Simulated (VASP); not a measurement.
Wanted: the native input for a VASP 6.6.1 run.

```yaml
Task: single point
Functional: LDA
Potentials_or_basis: VASP PAW LDA potentials, release 64 (Si)
Cutoff: 520 eV
k_mesh: 10 × 10 × 6
Occupations: gaussian, width 0.05 eV
Spin: no spin polarisation
Dipole_correction: no
Further_INCAR_settings: ALGO = Normal; EDIFF = 1e-07; NBANDS = 16
```

The structure of Si lies in POSCAR:

```
Si
1.0
    0.0000000000     -2.7007989451     -2.7007989451
    0.0000000000      2.7007989451     -2.7007989451
    5.2757406594      0.0000000000      0.0000000000
Si
4
Direct
    0.5000000000      0.5000000000     -0.0244372133
    0.0000000000      0.0000000000      0.5244372133
    0.0000000000      0.5000000000      0.2500000000
    0.5000000000      0.0000000000      0.7500000000
```

This cell differs from its parent crystal: atoms displaced along a vibrational mode, the cell strained.

These files were run (other wordings do the same):

INCAR

```
SYSTEM = Si
PREC = Accurate
ENCUT = 520
EDIFF = 1E-7
ISMEAR = 0
SIGMA = 0.05
LREAL = .FALSE.
LASPH = .TRUE.
NELM = 80
ALGO = Normal
ISIF = 2
LWAVE = .FALSE.
LCHARG = .TRUE.
LELF = .TRUE.
LVHAR = .TRUE.
NBANDS = 16
```

KPOINTS

```
Automatic mesh
0
G
  10 10 6
  0 0 0
```

Potentials or basis: VASP PAW LDA potentials, release 64 (Si).

Command:

```bash
$ cat potpaw_LDA.64/Si/POTCAR > POTCAR
$ mpirun -np 1 vasp_std > vasp.out
```

Results of the run:

```yaml
Pressure: 3.2 GPa
Largest_force: 2.237 eV/Å
Band_gap_on_the_k_mesh: zero (bands 8 and 9 overlap by 0.03 eV)
```

Caveat: the cell differs from its parent crystal (atoms displaced along a vibrational mode, the cell strained); the cell stands under pressure; semilocal functionals underestimate gaps, and a narrow one can read as zero; forces of over 1 eV/Å act on the atoms, so gaps and moduli don't describe the material at rest.

Wall time 52 s on 1 thread of AMD EPYC 9R45 96-Core Processor (Zen 5), with other jobs on the host, peak memory 0.16 GiB.
